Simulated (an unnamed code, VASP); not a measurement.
## Gd in VASP and in the unnamed code

```
CELL_PARAMETERS angstrom
3.48415 0.00000 0.00000
-1.74208 3.01737 0.00000
0.00000 0.00000 5.58672
ATOMIC_POSITIONS crystal
Gd 0.33333 0.66667 0.25000
Gd 0.66667 0.33333 0.75000
```

Alike in both runs: task single point; functional LDA; k mesh 10 × 10 × 6; collinear spin.

```csv
,VASP,unnamed code
version,VASP 6.6.1,unnamed code
potentials or method,"VASP PAW PBE potentials, release 64 (Gd)","plane waves (420 eV) with PAW, scalar-relativistic"
plane-wave cutoff (eV),520,420
occupations,"methfessel-paxton of order 1, width 0.03 eV","cold, width 0.03 eV"
valence electrons in the cell,36,36
```

```tsv
	VASP	unnamed code	unnamed code less VASP
pressure (GPa)	-0.4	0.0	+0.47
traceless stress, the component that is largest in VASP (GPa)	0.17	-0.08	-0.250
net moment per atom (μB)	7.33	7.50	+0.161
size of the moment on the site where the two differ most (μB)	6.90	7.26	+0.360
```

The net moments are unlike, so the other rows may belong to different states. VASP's potentials were made for PBE, not for LDA, and the unnamed code warns of the same on its side. LDA's correlation is that of Perdew and Zunger in VASP and of Perdew and Wang (1992) in the unnamed code. Site moments also hang on the region over which each program counts them. The unnamed code's warnings: stability check not made.

Neither program's run includes spin-orbit coupling.

How long it took:

- unnamed code: 9.6 s of wall time on 2 threads of an Arm Neoverse V1, started by `dft run input.yaml --threads 2 --pin off --max-ram 5120MiB --backend cpu --events-out ev --progress --plain --runs-dir out`.

Each run was timed once on a shared host, so it is rough. A run may also have computed things that aren't shown. The unnamed code was a development build. These times show the scale of the cost.
